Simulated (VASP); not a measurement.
# BN (P6_3/mmc) in VASP: notebook

The runs below take BN through single point, with r2SCAN.

All numbers are computed with VASP 6.6.1; they aren't measurements. Logs are shortened: lines on timing, memory, paths and dates and some standing lists are left out, and cuts for length are marked.

## 1. The cell of the first run

Symmetry: P6_3/mmc, No. 194, hexagonal system. Conventional cell: a = 2.533 Å, b = 2.533 Å, c = 6.969 Å, α = 90.00°, β = 90.00°, γ = 120.00°. B (site symmetry -6m2) has 3 N at 1.46 Å within 2.0 Å. Within 2.0 Å of N (site symmetry -6m2) lie 3 B at 1.46 Å.

## 2. Single point, r2SCAN

Input file POSCAR:

```
BN
1.0
    2.5330125894      0.0000000029      0.0000000000
   -1.2665062972      2.1936532491      0.0000000000
    0.0000000000      0.0000000000      6.9693035900
B N
2 2
Direct
    0.3333333333      0.6666666667      0.2500000000
    0.6666666667      0.3333333333      0.7500000000
    0.3333333333      0.6666666667      0.7500000000
    0.6666666667      0.3333333333      0.2500000000
```

Input file INCAR.step1:

```
SYSTEM = BN
PREC = Accurate ; ENCUT = 660
ISMEAR = -1 ; SIGMA = 0.02
LREAL = .False. ; LASPH = .True.
NELM = 120 ; NBANDS = 16
GGA = PE ; ALGO = Normal
EDIFF = 1E-5 ; LWAVE = .True.
LCHARG = .False. ; GGA_COMPAT = .False.
```

Input file INCAR.step2:

```
SYSTEM = BN
PREC = Accurate ; ENCUT = 660
EDIFF = 1E-6 ; ISMEAR = -1
SIGMA = 0.02 ; LREAL = .False.
LASPH = .True. ; NELM = 120
ALGO = Normal ; ISIF = 2
LWAVE = .False. ; LCHARG = .False.
METAGGA = R2SCAN ; LMIXTAU = .True.
NBANDS = 16 ; ISTART = 1
GGA_COMPAT = .False.
```

Input file KPOINTS:

```
Automatic mesh
0
Gamma
  12 12 4
  0 0 0
```

Potentials or basis: VASP PAW PBE potentials, release 64 (B, N).

Run with:

```
$ cat potpaw_PBE.64/B/POTCAR potpaw_PBE.64/N/POTCAR > POTCAR
$ cp INCAR.step1 INCAR
$ mpirun -np 1 vasp_std > vasp.out
$ cp INCAR.step2 INCAR
$ mpirun -np 1 vasp_std > vasp.out
```

OUTCAR:

```text
SYSTEM = BN
   PREC = Accurate
   ENCUT = 660
   EDIFF = 1E-6
   ISMEAR = -1
   LREAL = .False.
   LASPH = .True.
   NELM = 120
   ISIF = 2
   METAGGA = R2SCAN
   ISTART = 1

 ion  position               nearest neighbor table
   1  0.333  0.667  0.250-   4 1.46   4 1.46   4 1.46
   2  0.667  0.333  0.750-   3 1.46   3 1.46   3 1.46
   3  0.333  0.667  0.750-   2 1.46   2 1.46   2 1.46
   4  0.667  0.333  0.250-   1 1.46   1 1.46   1 1.46

  LATTYP: Found a hexagonal cell.
 ALAT       =     2.5330125894
 C/A-ratio  =     2.7513892427

  Lattice vectors:

 A1 = (   2.5330125894,   0.0000000029,   0.0000000000)
 A2 = (  -1.2665062972,   2.1936532491,   0.0000000000)
 A3 = (   0.0000000000,   0.0000000000,   6.9693035900)

Analysis of symmetry for initial positions (statically):
=====================================================================
 Subroutine PRICEL returns:
 Original cell was already a primitive cell.

 Routine SETGRP: Setting up the symmetry group for a
 hexagonal supercell.

 Subroutine GETGRP returns: Found 24 space group operations
 (whereof 12 operations were pure point group operations)
 out of a pool of 24 trial point group operations.

The static configuration has the point symmetry D_3d.
 The point group associated with its full space group is D_6h.

Analysis of symmetry for dynamics (positions and initial velocities):
=====================================================================
 Subroutine PRICEL returns:
 Original cell was already a primitive cell.

 Routine SETGRP: Setting up the symmetry group for a
 hexagonal supercell.

 Subroutine GETGRP returns: Found 24 space group operations
 (whereof 12 operations were pure point group operations)
 out of a pool of 24 trial point group operations.

The dynamic configuration has the point symmetry D_3d.
 The point group associated with its full space group is D_6h.

 Subroutine INISYM returns: Found 24 space group operations
 (whereof 12 operations are pure point group operations),
 and found     1 'primitive' translations

----------------------------------------------------------------------------------------

                                     Primitive cell

  volume of cell :      38.7253

  direct lattice vectors                    reciprocal lattice vectors
     2.533012589  0.000000003  0.000000000     0.394786826  0.227930281  0.000000000
    -1.266506297  2.193653249  0.000000000    -0.000000001  0.455860560  0.000000000
     0.000000000  0.000000000  6.969303590     0.000000000  0.000000000  0.143486359

  length of vectors
     2.533012589  2.533012589  6.969303590     0.455860560  0.455860560  0.143486359

  position of ions in fractional coordinates (direct lattice)
     0.333333333  0.666666667  0.250000000
     0.666666667  0.333333333  0.750000000
     0.333333333  0.666666667  0.750000000
     0.666666667  0.333333333  0.250000000

  ion indices of the primitive-cell ions
   primitive index   ion index
                 1           1
                 2           2
                 3           3
                 4           4

----------------------------------------------------------------------------------------

 KPOINTS: Automatic mesh

Automatic generation of k-mesh.
 Grid dimensions read from file:
 generate k-points for:   12   12    4

 Generating k-lattice:

  Cartesian coordinates                     Fractional coordinates (reciprocal lattice)
     0.032898902  0.018994190  0.000000000     0.083333333  0.000000000  0.000000000
    -0.000000000  0.037988380  0.000000000     0.000000000  0.083333333  0.000000000
     0.000000000  0.000000000  0.035871590     0.000000000  0.000000000  0.250000000

  Length of vectors
     0.037988380  0.037988380  0.035871590

  Shift w.r.t. Gamma in fractional coordinates (k-lattice)
     0.000000000  0.000000000  0.000000000

 Subroutine IBZKPT returns following result:
 ===========================================

 Found     57 irreducible k-points:

 Following reciprocal coordinates:
            Coordinates               Weight
  0.000000  0.000000  0.000000      1.000000
  0.083333  0.000000  0.000000      6.000000
  0.166667  0.000000  0.000000      6.000000
  0.250000  0.000000  0.000000      6.000000
  0.333333  0.000000  0.000000      6.000000
  0.416667 -0.000000  0.000000      6.000000
[... 16 lines left out ...]
  0.250000  0.000000  0.250000     12.000000
  0.333333  0.000000  0.250000     12.000000
 [... further k-points ...]
   k-points           NKPTS =     57   k-points in BZ     NKDIM =     57   number of bands    NBANDS=     16
   number of dos      NEDOS =    301   number of ions     NIONS =      4
   total plane-waves  NPLWV =  34560
   dimension x,y,z NGX =    24 NGY =   24 NGZ =   60
   dimension x,y,z NGXF=    48 NGYF=   48 NGZF=  120
   ions per type =               2   2
   NGX,Y,Z   is equivalent  to a cutoff of  15.75, 15.75, 14.31 a.u.
   NGXF,Y,Z  is equivalent  to a cutoff of  31.50, 31.50, 28.62 a.u.
 SYSTEM =  BN
   PREC   = accura    normal or accurate (medium, high low for compatibility)
   ISTART =      1    job   : 0-new  1-cont  2-samecut
   ICHARG =      0    charge: 1-file 2-atom 10-const
   ISPIN  =      1    spin polarized calculation?
   LNONCOLLINEAR =      F non collinear calculations
   LSORBIT =      F    spin-orbit coupling
   LASPH  =      T    aspherical Exc in radial PAW
   ENCUT  =  660.0 eV  48.51 Ry    6.96 a.u.   5.31  5.31 14.60*2*pi/ulx,y,z
   NELM   =    120;   NELMIN=  2; NELMDL=  0     # of ELM steps
   EDIFF  = 0.1E-05   stopping-criterion for ELM
   LREAL  =      F    real-space projection
   EDIFFG = 0.1E-04   stopping-criterion for IOM
   NSW    =      0    number of steps for IOM
   IBRION =     -1    ionic relax: 0-MD 1-quasi-New 2-CG
   NFREE  =      0    steps in history (QN), initial steepest desc. (CG)
   ISIF   =      2    stress and relaxation
   ISYM   =      2    0-nonsym 1-usesym 2-fastsym
   POTIM  = 0.5000    time-step for ionic-motion
   TEBEG  =    0.0;   TEEND  =   0.0 temperature during run
   PSTRESS=    0.0 pullay stress
   NELECT =      16.0000    total number of electrons
   NUPDOWN=      -1.0000    fix difference up-down
   EMIN   =  10.00;   EMAX   =-10.00  energy-range for DOS
   EFERMI =   0.00;   METHOD = LEGACY
   ISMEAR =    -1;   SIGMA  =   0.02  broadening in eV -4-tet -1-fermi 0-gaus
   EFERMI_NEDOS =   21; number of points for ismear=-14 and -15
   IALGO  =     38    algorithm
   IMIX   =      4    mixing-type and parameters
     AMIX     =   0.40;   BMIX     =  1.00
     AMIX_MAG =   1.60;   BMIX_MAG =  1.00
  volume/ion in A,a.u.               =       9.68        65.33
  Fermi-wavevector in a.u.,A,eV,Ry     =   1.219317  2.304175 20.228240  1.486734
  Thomas-Fermi vector in A             =   2.354573
   LORBIT       =      0    0 simple, 1 ext, 2 COOP (PROOUT), +10 PAW based schemes
   METAGGA = R2SCAN    functional components
   LHFCALC =     F    Hartree Fock is set to
   AEXX    =    0.0000 exact exchange contribution
   IVDW    =     0    specifies the selected vdW correction
   LEPSILON=     F    determine dielectric tensor
   LRPA    =     F    only Hartree local field effects (RPA)
 non-spin polarized calculation
  energy-cutoff  :      660.00
  volume of cell :       38.73
 maximum number of plane-waves:      1517
 NGX is ok and might be reduce to    24

 number of electron      16.0000000 magnetization

 Free energy of the ion-electron system (eV)
  ---------------------------------------------------
  ext. energy  EPLUGINS =         0.00000000
  ---------------------------------------------------
  free energy    TOTEN  =       -38.56595944 eV

  energy without entropy =      -38.56595944  energy(sigma->0) =      -38.56595944

 E-fermi :   1.9585     XC(G=0): -10.3373

 val. band max:        1.4911155625   @ k =   0.3333   0.3333   0.5000
 cond. band min:       6.3661164718   @ k =   0.5000   0.0000   0.0000
 fundamental gap:      4.8750009093
 Fermi energy:         1.9585383314

 k-point     1 :       0.0000    0.0000    0.0000
  band No.  band energies     occupation
      1     -17.0510      2.00000
      2     -16.8496      2.00000
      3      -4.5175      2.00000
      4      -2.7701      2.00000
      5       0.1007      2.00000
      6       0.1007      2.00000
[... 8 lines left out ...]
     15      13.6834      0.00000
     16      15.3050      0.00000

 k-point     2 :       0.0833    0.0000    0.0000
  band No.  band energies     occupation
      1     -16.9136      2.00000
      2     -16.7154      2.00000
      3      -4.3293      2.00000
      4      -2.5984      2.00000
      5      -0.4781      2.00000
      6      -0.4585      2.00000
[... 8 lines left out ...]
     15      14.2769      0.00000
     16      14.7889      0.00000

 k-point     3 :       0.1667    0.0000    0.0000
  band No.  band energies     occupation
      1     -16.5096      2.00000
      2     -16.3213      2.00000
      3      -3.7724      2.00000
      4      -2.0940      2.00000
      5      -1.9398      2.00000
      6      -1.9161      2.00000
[... 8 lines left out ...]
     15      15.7620      0.00000
     16      15.8498      0.00000

 k-point     4 :       0.2500    0.0000    0.0000
  band No.  band energies     occupation
      1     -15.8687      2.00000
      2     -15.6978      2.00000
      3      -3.7841      2.00000
      4      -3.7452      2.00000
      5      -2.8743      2.00000
      6      -1.5368      2.00000
[... 8 lines left out ...]
     15      16.8944      0.00000
     16      18.0871      0.00000
[... 324 lines left out ...]
 k-point    22 :       0.1667    0.0000    0.2500
  band No.  band energies     occupation
      1     -16.4830      2.00000
      2     -16.3498      2.00000
      3      -3.5668      2.00000
      4      -2.4053      2.00000
      5      -1.9305      2.00000
      6      -1.9015      2.00000
[... 8 lines left out ...]
     15      15.7744      0.00000
     16      15.8365      0.00000

 k-point    23 :       0.2500    0.0000    0.2500
  band No.  band energies     occupation
      1     -15.8444      2.00000
      2     -15.7236      2.00000
      3      -3.7851      2.00000
      4      -3.7552      2.00000
      5      -2.6670      2.00000
      6      -1.5627      2.00000
[... 8 lines left out ...]
     15      18.0994      0.00000
     16      18.1636      0.00000

 k-point    24 :       0.3333    0.0000    0.2500
  band No.  band energies     occupation
      1     -15.0439      2.00000
      2     -14.9430      2.00000
      3      -5.6003      2.00000
      4      -5.5619      2.00000
      5      -2.1668      2.00000
      6      -2.1364      2.00000
[... 8 lines left out ...]
     15      18.6726      0.00000
     16      20.6622      0.00000

 [... further k-points ...]

------------------------ aborting loop because EDIFF is reached ----------------------------------------

  FORCE on cell =-STRESS in cart. coord.  units (eV):
  Direction    XX          YY          ZZ          XY          YZ          ZX
  --------------------------------------------------------------------------------------
  -------------------------------------------------------------------------------------
  Total       -2.9342880     -2.9342880     -0.0974879     -0.0000000      0.0000000      0.0000000
  in kB     -121.3999795   -121.3999795     -4.0333545     -0.0000000      0.0000000      0.0000000
  external PRESSURE =     -82.2777712 kB  Pullay stress =       0.0000000 kB

 VOLUME and BASIS-vectors are now :
 -----------------------------------------------------------------------------
  energy-cutoff  :      660.00
  volume of cell :       38.73
      direct lattice vectors                 reciprocal lattice vectors
     2.533012589  0.000000003  0.000000000     0.394786826  0.227930281  0.000000000
    -1.266506297  2.193653249  0.000000000    -0.000000001  0.455860560  0.000000000
     0.000000000  0.000000000  6.969303590     0.000000000  0.000000000  0.143486359

 POSITION                                       TOTAL-FORCE (eV/Angst)
 -----------------------------------------------------------------------------------
     -0.00000      1.46244      1.74233         0.000000     -0.000000      0.000000
      1.26651      0.73122      5.22698        -0.000000      0.000000      0.000000
     -0.00000      1.46244      5.22698         0.000000      0.000000      0.000000
      1.26651      0.73122      1.74233        -0.000000     -0.000000      0.000000
 -----------------------------------------------------------------------------------
    total drift:                                0.000000     -0.000000      0.000000

  FREE ENERGIE OF THE ION-ELECTRON SYSTEM (eV)
  ---------------------------------------------------
  free  energy   TOTEN  =       -38.5659594370 eV

  energy  without entropy=      -38.5659594370  energy(sigma->0) =      -38.56595944
```

Run time: 2.2 min. Hardware: 1 thread of Intel Xeon 8259CL, shared host; peak memory 0.2 GiB.

What came out:

```
Free energy            : -38.5660 eV
Pressure               : -8.2 GPa
Band gap on the k mesh : 4.88 eV (least direct gap 5.27 eV)
```

Levels at points of the mesh, in eV from the valence-band top:
| k point | band 4 | band 5 | band 6 | band 7 | band 8 | band 9 | band 10 | band 11 | band 12 | band 13 |
| --- | --- | --- | --- | --- | --- | --- | --- | --- | --- | --- |
| (0.00, 0.00, 0.00) | -4.26 | -1.39 | -1.39 | -1.37 | -1.37 | 5.32 | 10.33 | 12.02 | 12.02 | 12.12 |
| (0.50, 0.00, 0.00) | -9.06 | -4.23 | -4.18 | -1.29 | -0.50 | 4.88 | 6.05 | 9.85 | 10.31 | 12.92 |
| (0.00, 0.00, 0.50) | -5.23 | -1.38 | -1.38 | -1.38 | -1.38 | 7.51 | 7.51 | 12.07 | 12.07 | 12.07 |
| (0.50, 0.00, 0.50) | -9.09 | -4.20 | -4.20 | -0.88 | -0.88 | 5.28 | 5.28 | 10.23 | 10.23 | 13.84 |

Caveat: the stress differs along the axes, from -12 to -0 GPa; the PAW data sets were made with another functional, which shifts forces and pressure a little. r2SCAN opens gaps a little over a GGA but as a rule still falls short of measured ones.

## 3. Single point, r2SCAN

This run uses another cell than the first one, of 9.87 Å³/atom.

Input file POSCAR:

```
BN
1.0
    2.5491468715     -0.0000000029      0.0000000000
   -1.2745734333      2.2076259501      0.0000000000
    0.0000000000      0.0000000000      7.0136952600
B N
2 2
Direct
    0.3333333333      0.6666666667      0.2500000000
    0.6666666667      0.3333333333      0.7500000000
    0.3333333333      0.6666666667      0.7500000000
    0.6666666667      0.3333333333      0.2500000000
```

Input file INCAR.step1:

```
ALGO = Normal
EDIFF = 1E-5
ENCUT = 660
GGA = PE
GGA_COMPAT = False
ISMEAR = -1
LASPH = True
LCHARG = False
LREAL = False
LWAVE = True
NBANDS = 16
NELM = 120
PREC = Accurate
SIGMA = 0.02
```

Input file INCAR.step2:

```
ALGO = Normal
EDIFF = 1E-6
ENCUT = 660
GGA_COMPAT = False
ISIF = 2
ISMEAR = -1
ISTART = 1
LASPH = True
LCHARG = True
LELF = True
LMIXTAU = True
LREAL = False
LVHAR = True
LWAVE = False
METAGGA = R2SCAN
NBANDS = 16
NELM = 120
PREC = Accurate
SIGMA = 0.02
```

Input file KPOINTS:

```
k-points
0
Gamma
  12 12 4
```

Potentials or basis: VASP PAW PBE potentials, release 64 (B, N).

Run with:

```
$ cat potpaw_PBE.64/B/POTCAR potpaw_PBE.64/N/POTCAR > POTCAR
$ cp INCAR.step1 INCAR
$ mpirun -np 1 vasp_std > vasp.out
$ cp INCAR.step2 INCAR
$ mpirun -np 1 vasp_std > vasp.out
```

Run time: 2.5 min. Hardware: 1 thread of Intel Xeon 8259CL, shared host; peak memory 0.2 GiB.

It converged, with:

* Free energy: -38.5193 eV
* Pressure: -12.1 GPa
* Band gap on the k mesh: 4.85 eV (least direct gap 5.22 eV)

Stress tensor (GPa, compression positive):
```
-17.89   0.00   0.00
  0.00 -17.89   0.00
  0.00   0.00  -0.51
```

Levels at points of the mesh, in eV from the valence-band top:
| k point | band 5 | band 6 | band 7 | band 8 | band 9 | band 10 | band 11 | band 12 |
| --- | --- | --- | --- | --- | --- | --- | --- | --- |
| (0.00, 0.00, 0.00) | -1.41 | -1.41 | -1.38 | -1.38 | 5.28 | 10.20 | 11.85 | 11.87 |
| (0.50, 0.00, 0.00) | -4.19 | -4.15 | -1.26 | -0.49 | 4.85 | 5.99 | 9.67 | 10.10 |
| (0.00, 0.00, 0.50) | -1.40 | -1.40 | -1.40 | -1.40 | 7.42 | 7.42 | 11.91 | 11.91 |
| (0.50, 0.00, 0.50) | -4.17 | -4.17 | -0.86 | -0.86 | 5.24 | 5.24 | 10.03 | 10.03 |

Caveat: the stress differs along the axes, from -18 to -1 GPa; the PAW data sets were made with another functional, which shifts forces and pressure a little.
